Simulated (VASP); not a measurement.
Set up this calculation in VASP 6.6.1, as the native input.

```
Task                   : relaxation of cell and atoms
Functional             : PBEsol
Potentials or basis    : VASP PAW PBE potentials, release 64 (Co)
Cutoff                 : 600 eV
k mesh                 : 12 × 12 × 4
Occupations            : fermi-dirac, width 0.05 eV
Spin                   : collinear spin, ferromagnetic start
Starting moments       : [2.0, 2.0, 2.0, 2.0] μB
Dipole correction      : no
Further INCAR settings : ALGO = Normal; EDIFF = 1e-06; IBRION = 2; EDIFFG = -0.005; NSW = 80; ISIF = 3
```

The structure of Co lies in POSCAR:

```
Co
1.0
    2.4705617809      0.0000000000      0.0000000000
   -1.2352808905      2.1395692639      0.0000000000
    0.0000000000      0.0000000000      8.0882338000
Co
4
Direct
    0.6666666667      0.3333333333      0.7500000000
    0.0000000000      0.0000000000      0.5000000000
    0.3333333333      0.6666666667      0.2500000000
    0.0000000000      0.0000000000      0.0000000000
```

These files were run (other wordings do the same):

INCAR

```
SYSTEM = Co
PREC     = Accurate       ! precision mode
ENCUT    = 600            ! plane-wave cutoff, eV
EDIFF    = 1E-6           ! SCF threshold, eV
ISMEAR   = -1             ! smearing method
SIGMA    = 0.05           ! smearing width, eV
LREAL    = .False.        ! projectors in reciprocal space
LASPH    = .True.         ! aspherical terms in the spheres
NELM     = 150            ! most SCF steps
ALGO     = Normal         ! electronic algorithm
ISIF     = 3              ! what is computed and relaxed
LWAVE    = .False.        ! write WAVECAR
LCHARG   = .False.        ! write CHGCAR
ISPIN    = 2              ! spin polarisation
MAGMOM   = 2 2 2 2        ! initial moments
LORBIT   = 11             ! projections on sites
LMAXMIX  = 4              ! l up to which the mixer works
GGA      = PS             ! functional
IBRION   = 2              ! ionic algorithm
NSW      = 80             ! ionic steps
EDIFFG   = -0.005         ! ionic threshold
```

KPOINTS

```
Automatic mesh
0
Gamma
  12 12 4
  0 0 0
```

Potentials or basis: VASP PAW PBE potentials, release 64 (Co).

Command:

```sh
$ cat potpaw_PBE.64/Co/POTCAR > POTCAR
$ mpirun -np 1 vasp_std > vasp.out
```

It gave:

```yaml
Relaxed_volume: 10.37 Å³/atom
Relaxed_cell: a = 2.456 Å, b = 2.456 Å, c = 7.940 Å, α = 90.00°, β = 90.00°, γ = 120.00°
Space_group_after_relaxing_to_0.1_Å: P6_3/mmc (No. 194)
Energy_gained_by_relaxing: 8.0 meV/atom
Ionic_steps: 5
Pressure_after_relaxing: 0.0 GPa
Net_moment: 6.41 μB per cell
Site_moments: Co +1.62, +1.60 (each value once) μB
Valence_electrons_inside_the_program's_atomic_spheres: Co 8.36, 8.37 (each value once)
```

Caveat: the PAW data sets were made with another functional, which shifts forces and pressure a little.

It took 4.9 min on 1 thread of Intel(R) Xeon(R) 6975P-C (Granite Rapids), with other jobs on the host, peak memory 0.25 GiB.
